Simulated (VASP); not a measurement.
Here is a VASP 6.6.1 calculation.

The input INCAR:

```
SYSTEM = Cr
PREC = Accurate
ENCUT = 520
EDIFF = 1E-7
ISMEAR = 0
SIGMA = 0.1
LREAL = .False.
LASPH = .True.
NELM = 80
ALGO = Normal
ISIF = 2
LWAVE = .False.
LCHARG = .True.
GGA = CA
LELF = .True.
LVHAR = .True.
NBANDS = 12
```

The input KPOINTS:

```
Automatic mesh
0
Gamma
  20 20 20
  0 0 0
```

POSCAR

```
Cr
1.0
   -1.3941575143      1.3941575143      1.3941575143
    1.3941575143     -1.3941575143      1.3941575143
    1.3941575143      1.3941575143     -1.3941575143
Cr
1
Direct
    0.0000000000      0.0000000000      0.0000000000
```

Potentials or basis: VASP PAW LDA potentials, release 64 (Cr_pv).

The run is started by

```sh
$ cat potpaw_LDA.64/Cr_pv/POTCAR > POTCAR
$ mpirun -np 1 vasp_std > vasp.out
```

Estimate the pressure.

0.1 GPa.

What does it give for the band gap on the k mesh?

Zero (band 6 reaches 14.43 eV, above the bottom of band 7 at 10.72 eV).

Caveat: the run has no spin polarisation. Spin polarisation is off, so any magnetic state and its effect on volume and gap are missing.

Time and hardware: the LDA single point behind this took 21 s (wall time) on one MPI rank of Intel Xeon Platinum 8259CL (Skylake/Cascade Lake). The host was shared with other jobs.
